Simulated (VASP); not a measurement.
The system is ZnSe.

```xyz
6
Lattice="2.8167 -2.8167 0.0000 0.0000 2.8167 -2.8167 5.6334 5.6334 5.6334" Properties=species:S:1:pos:R:3 pbc="T T T"
Zn    0.0000    0.0000    0.0000
Zn    2.8167    2.8167    0.0000
Zn    5.6334    2.8167    2.8167
Se    1.4083    1.4083    1.4083
Se    4.2250    4.2250    1.4083
Se    7.0417    4.2250    4.2250
```

Base run:

* Program: VASP 6.6.1
* Functional: PBEsol
* Potentials or basis: VASP PAW PBE potentials, release 64 (Zn, Se)
* Cutoff: 400 eV
* k mesh: 6 × 6 × 3
* Occupations: fermi-dirac, width 0.05 eV
* Spin: no spin polarisation

Its results: band gap on the k mesh 1.24 eV; pressure 0.0 GPa.

Task: The run is repeated on the same cell with these changes: functional from PBEsol to r2SCAN; cutoff from 400 eV to 440 eV; k mesh from 6 × 6 × 3 to 4 × 4 × 2. What comes out?

Result: Band gap on the k mesh 1.94 eV; pressure 1.3 GPa.

Several settings changed at once.

Caveats: some runs use coarse meshes; the PAW data sets were made with another functional, which shifts forces and pressure a little.

Wall times with 6 atoms in the input: PBEsol single point, 1.9 min on one MPI rank of Intel Xeon (Emerald Rapids); r2SCAN single point, 2 min on one MPI rank of Intel Xeon 8481C. Launch command: `mpirun -np 1 vasp_std > vasp.out`. Each time covers all that its run computed. The hosts were shared, so the times are rough.
